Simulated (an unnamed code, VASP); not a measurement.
**CsLi26F27: VASP beside the unnamed code**

```
Cs Li F
1.0
     0.00000    6.04200    6.04200
     6.04200    0.00000    6.04200
     6.04200    6.04200    0.00000
Cs Li F
1 26 27
Direct
  0.00000 0.00000 0.00000
  0.00000 0.00000 0.33333
  0.00000 0.00000 0.66667
  0.00000 0.33333 0.00000
  0.00000 0.33333 0.33333
  0.00000 0.33333 0.66667
  0.00000 0.66667 0.00000
  0.00000 0.66667 0.33333
  0.00000 0.66667 0.66667
  0.33333 0.00000 0.00000
  0.33333 0.00000 0.33333
  0.33333 0.00000 0.66667
  0.33333 0.33333 0.00000
  0.33333 0.33333 0.33333
  0.33333 0.33333 0.66667
  0.33333 0.66667 0.00000
  0.33333 0.66667 0.33333
  0.33333 0.66667 0.66667
  0.66667 0.00000 0.00000
  0.66667 0.00000 0.33333
  0.66667 0.00000 0.66667
  0.66667 0.33333 0.00000
  0.66667 0.33333 0.33333
  0.66667 0.33333 0.66667
  0.66667 0.66667 0.00000
  0.66667 0.66667 0.33333
  0.66667 0.66667 0.66667
  0.16667 0.16667 0.16667
  0.16667 0.16667 0.50000
  0.16667 0.16667 0.83333
  0.16667 0.50000 0.16667
  0.16667 0.50000 0.50000
  0.16667 0.50000 0.83333
  0.16667 0.83333 0.16667
  0.16667 0.83333 0.50000
  0.16667 0.83333 0.83333
  0.50000 0.16667 0.16667
  0.50000 0.16667 0.50000
  0.50000 0.16667 0.83333
  0.50000 0.50000 0.16667
  0.50000 0.50000 0.50000
  0.50000 0.50000 0.83333
  0.50000 0.83333 0.16667
  0.50000 0.83333 0.50000
  0.50000 0.83333 0.83333
  0.83333 0.16667 0.16667
  0.83333 0.16667 0.50000
  0.83333 0.16667 0.83333
  0.83333 0.50000 0.16667
  0.83333 0.50000 0.50000
  0.83333 0.50000 0.83333
  0.83333 0.83333 0.16667
  0.83333 0.83333 0.50000
  0.83333 0.83333 0.83333
```

Alike in both runs: task electric field gradients; functional PBE; k mesh 3 × 3 × 3; occupations fermi-dirac, width 0.01 eV; no spin polarisation.

|  | VASP | unnamed code |
| --- | --- | --- |
| version | VASP 6.6.1 | unnamed code |
| potentials or method | VASP PAW PBE potentials, release 64 (Cs_sv, Li_sv, F) | plane-wave PAW, scalar-relativistic |
| plane-wave cutoff (eV) | 520 | 420 |
| valence electrons in the cell | 276 | 276 |

```tsv
	VASP	unnamed code	unnamed code less VASP
gap on the k mesh at the Fermi level (eV)	4.20	4.15	-0.054
rms of the force components (eV/Å)	2.310	2.182	-0.1274
size of Vzz on the site where it differs most (V/Å²)	65.2	59.4	-5.81
```

Atom by atom the forces differ by 0.127 eV/Å (rms over components).

Neither program's run includes spin-orbit coupling. Noted on VASP's run: the cutoff is under 1.25 times that of the potentials, so the pressure is a little rough.

Cost of the runs:

- unnamed code: 64 s of wall time on 1 thread of an Arm Neoverse V1, started by `dft run input.yaml --threads 1 --pin off --max-ram 3072MiB --backend cpu --events-out ev --progress --plain --runs-dir out`.

Each run was timed once on a shared host, so it is rough. A time includes anything else that the run computed. The unnamed code was a development build. These times show the scale of the cost.
